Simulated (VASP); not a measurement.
A run of VASP 6.6.1 is set up as follows.

Contents of INCAR:

```
  PREC = Accurate
  ENCUT = 520
  EDIFF = 1E-6
  ISMEAR = 0
  SIGMA = 0.1
  LREAL = False
  LASPH = True
  NELM = 60
  ALGO = Normal
  ISIF = 2
  LWAVE = False
  LCHARG = True
  LDIPOL = True
  IDIPOL = 3
  DIPOL = 0.5 0.5 0.345
  GGA = PE
  IVDW = 12
  LELF = True
  LVHAR = True
  LVACPOTAV = True
  NBANDS = 16
```

KPOINTS

```
Automatic mesh
0
Gamma
  15 15 1
```

File POSCAR:

```
C
1.0
    2.4657189589      0.0000000000      0.0000000000
   -1.2328594795      2.1353752570      0.0000000000
    0.0000000000      0.0000000000     17.5000000000
C
4
Direct
    0.3333333333      0.6666666667      0.2571428571
    0.6666666667      0.3333333333      0.2571428571
    0.5000000000      1.3333333333      0.4320000000
    0.8333333333      1.0000000000      0.4320000000
```

Potentials or basis: VASP PAW PBE potentials, release 64 (C).

Run with:

```sh
$ cat potpaw_PBE.64/C/POTCAR > POTCAR
$ mpirun -np 1 vasp_std > vasp.out
```

(1) Estimate the largest force.

(2) Predict the dispersion energy per atom.

Answers

(1) 0.127 eV/Å.

(2) -0.127 eV.

Caveat: the cell differs from its parent crystal (layers slid over each other).

Timing: the PBE+D3(BJ) single point behind this (4 atoms in its input) needed 94 s of wall time on one MPI rank of Intel Xeon 6975P-C (Granite Rapids). The host was shared with other jobs, which can slow a run.
